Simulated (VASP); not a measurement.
**Cs8Sn8SbI23 (a cell with a defect): relaxation of the atoms with PBEsol**

The system is Cs8Sn8SbI23 (a cell with a defect).

```
CELL_PARAMETERS angstrom
12.31446 0.00000 0.00000
0.00000 12.31446 0.00000
0.00000 0.00000 12.31446
ATOMIC_POSITIONS crystal
Cs 0.99876 0.99509 0.99898
Cs 0.00185 0.00183 0.50068
Cs 0.00050 0.50139 0.99987
Cs 0.99940 0.50011 0.49878
Cs 0.49929 0.99957 0.00153
Cs 0.49933 0.00015 0.50332
Cs 0.50100 0.50169 0.00119
Cs 0.50213 0.49899 0.49877
Sn 0.24849 0.24804 0.24933
Sn 0.25311 0.24812 0.74964
Sn 0.25048 0.75001 0.25196
Sn 0.25077 0.74635 0.74953
Sn 0.75210 0.25100 0.25044
Sn 0.74764 0.25144 0.75183
Sn 0.75009 0.74940 0.24982
Sn 0.74689 0.75103 0.74784
I 0.25138 0.25030 0.99912
I 0.25088 0.74691 0.99946
I 0.25161 0.74698 0.49872
I 0.74787 0.24903 0.00146
I 0.75105 0.25097 0.50237
I 0.74833 0.74681 0.00126
I 0.75030 0.74797 0.50037
I 0.00198 0.24725 0.24886
I 0.00155 0.25120 0.74681
I 0.99803 0.75103 0.25255
I 0.00036 0.75181 0.74912
I 0.49947 0.24915 0.25199
I 0.49951 0.25026 0.75132
I 0.50096 0.74920 0.25083
I 0.50096 0.75393 0.75078
I 0.24852 0.99968 0.25122
I 0.24691 0.99837 0.74913
I 0.24997 0.49879 0.24991
I 0.25046 0.50271 0.74987
I 0.74902 0.00064 0.24849
I 0.74953 0.00446 0.75035
I 0.74968 0.50044 0.25144
I 0.74916 0.49759 0.74809
Sb 0.24859 0.24646 0.50147
```

```yaml
Program: VASP 6.6.1
Task: relaxation of the atoms
Functional: PBEsol
Potentials_or_basis: VASP PAW PBE potentials, release 64 (Cs_sv, Sn_d, I, Sb)
Cutoff: 450 eV
k_mesh: 1 × 1 × 1, shifted
Occupations: fermi-dirac, width 0.05 eV
Spin: no spin polarisation
Dipole_correction: no
Charge: -2
Further_INCAR_settings: LREAL = Auto; ALGO = Normal; EDIFF = 1e-07; ISYM = -1; IBRION = 2; EDIFFG = -0.03; NSW = 100; NELECT = 352.0
```

```yaml
Energy_gained_by_relaxing: 27.4 meV/atom
Ionic_steps: 25
Largest_force_after_relaxing: 0.021 eV/Å
```

Forces on the atoms (eV/Å):
```
Cs   0.009  0.013  0.005
Cs  -0.003 -0.003  0.000
Cs   0.006 -0.007  0.001
Cs  -0.007  0.007 -0.001
Cs  -0.006  0.004 -0.002
Cs   0.000 -0.003 -0.003
Cs  -0.007 -0.008 -0.004
Cs   0.006  0.007 -0.003
Sn   0.000  0.001  0.012
Sn   0.002  0.001 -0.021
Sn  -0.009 -0.002  0.001
Sn   0.005  0.002 -0.007
Sn  -0.001  0.004  0.005
Sn  -0.002 -0.004 -0.002
Sn  -0.005  0.008  0.012
Sn   0.012  0.001  0.008
I   -0.004 -0.003 -0.003
I   -0.001  0.001  0.001
I    0.004  0.001  0.006
I    0.005  0.000 -0.007
I   -0.003 -0.002  0.001
I    0.003  0.000 -0.006
I    0.001  0.005 -0.013
I    0.002  0.001  0.000
I   -0.004 -0.002  0.003
I   -0.002  0.003 -0.003
I   -0.007  0.002  0.000
I    0.000 -0.002  0.001
I    0.000  0.000 -0.001
I    0.006  0.003  0.002
I   -0.010 -0.002 -0.004
I    0.003  0.003  0.002
I    0.001  0.002  0.003
I    0.001 -0.006 -0.002
I    0.000 -0.001  0.002
I    0.001 -0.006  0.004
I   -0.001  0.002 -0.005
I    0.003 -0.001  0.001
I    0.001 -0.004  0.004
Sb   0.000 -0.015  0.013
```

Step by step:
```csv
step,energy change (eV),largest force (eV/Å),pressure (GPa)
1,0.0000,1.5061,0.91
2,-0.2570,1.2357,0.90
3,-0.7143,0.3146,0.98
4,-0.7295,0.3165,1.04
5,-0.7327,0.2192,1.02
6,-0.7680,0.2055,1.01
7,-0.8105,1.0602,1.02
8,-0.8228,1.0342,1.02
9,-0.8576,0.9628,1.02
10,-0.9180,0.8244,1.01
11,-0.9996,0.5597,1.02
12,-0.9808,0.3372,1.09
13,-1.0239,0.3557,1.04
14,-1.0545,0.1812,1.03
15,-1.0737,0.3996,1.03
16,-1.0849,0.1411,1.03
17,-1.0860,0.0563,1.04
18,-1.0878,0.0463,1.04
19,-1.0900,0.1228,1.04
20,-1.0912,0.0665,1.04
21,-1.0926,0.0756,1.05
22,-1.0941,0.0563,1.05
23,-1.0963,0.0325,1.06
24,-1.0963,0.0361,1.06
25,-1.0969,0.0208,1.06
```

Final structure:
```cif
data_structure
_symmetry_space_group_name_H-M 'P 1'
_symmetry_Int_Tables_number 1
_cell_length_a 12.3145
_cell_length_b 12.3145
_cell_length_c 12.3145
_cell_angle_alpha 90.000
_cell_angle_beta 90.000
_cell_angle_gamma 90.000
_cell_volume 1867.44
loop_
_atom_site_label
_atom_site_type_symbol
_atom_site_fract_x
_atom_site_fract_y
_atom_site_fract_z
_atom_site_occupancy
Cs1 Cs 0.02002 0.01807 0.00012 1
Cs2 Cs 0.02451 0.02462 0.50169 1
Cs3 Cs 0.02199 0.47898 0.99979 1
Cs4 Cs 0.02470 0.47439 0.49951 1
Cs5 Cs 0.47844 0.02140 0.00114 1
Cs6 Cs 0.47544 0.02391 0.50295 1
Cs7 Cs 0.47921 0.47901 0.00023 1
Cs8 Cs 0.47613 0.47328 0.49852 1
Sn1 Sn 0.25141 0.25072 0.27460 1
Sn2 Sn 0.24840 0.24821 0.72543 1
Sn3 Sn 0.25019 0.75023 0.24982 1
Sn4 Sn 0.24952 0.74883 0.75074 1
Sn5 Sn 0.75091 0.24962 0.24951 1
Sn6 Sn 0.74918 0.24989 0.75082 1
Sn7 Sn 0.75011 0.74974 0.25011 1
Sn8 Sn 0.74953 0.74984 0.74963 1
I1 I 0.25040 0.24972 0.00011 1
I2 I 0.24965 0.74940 0.00008 1
I3 I 0.24988 0.74994 0.50004 1
I4 I 0.74917 0.25033 0.00035 1
I5 I 0.75042 0.24952 0.50029 1
I6 I 0.75024 0.74956 0.00050 1
I7 I 0.74956 0.75012 0.50061 1
I8 I 0.99834 0.24931 0.24026 1
I9 I 0.99729 0.24989 0.75976 1
I10 I 0.00026 0.75046 0.24976 1
I11 I 0.00010 0.74907 0.75076 1
I12 I 0.50272 0.25101 0.24093 1
I13 I 0.50159 0.24894 0.75948 1
I14 I 0.49975 0.74918 0.24922 1
I15 I 0.49974 0.75088 0.75123 1
I16 I 0.24998 0.99777 0.24027 1
I17 I 0.24813 0.99696 0.75945 1
I18 I 0.25041 0.50233 0.24056 1
I19 I 0.25072 0.50139 0.75940 1
I20 I 0.75012 0.00009 0.24909 1
I21 I 0.75092 0.00007 0.75120 1
I22 I 0.75018 0.49959 0.25040 1
I23 I 0.74867 0.49977 0.75016 1
Sb1 Sb 0.24999 0.25009 0.49996 1
```

Levels at points of the mesh, in eV from the Fermi level:
```csv
k point,band 172,band 173,band 174,band 175,band 176,band 177,band 178,band 179,band 180,band 181
"(0.25, 0.25, 0.25)",-1.80,-1.65,-0.84,-0.67,-0.64,0.65,0.66,0.90,0.95,1.03
```

Wall time 36 min on 4 MPI ranks on Intel(R) Xeon(R) 6975P-C (Granite Rapids), with other jobs on the host, peak memory 0.62 GiB a rank.

Caveat: the cell carries a net charge on a neutralising background, which shifts energy and pressure; the cell is charged against a uniform background, so pressure and absolute levels hang on convention; the PAW data sets were made with another functional, which shifts forces and pressure a little; spin-orbit coupling is left out, which moves the levels of the heavy elements.
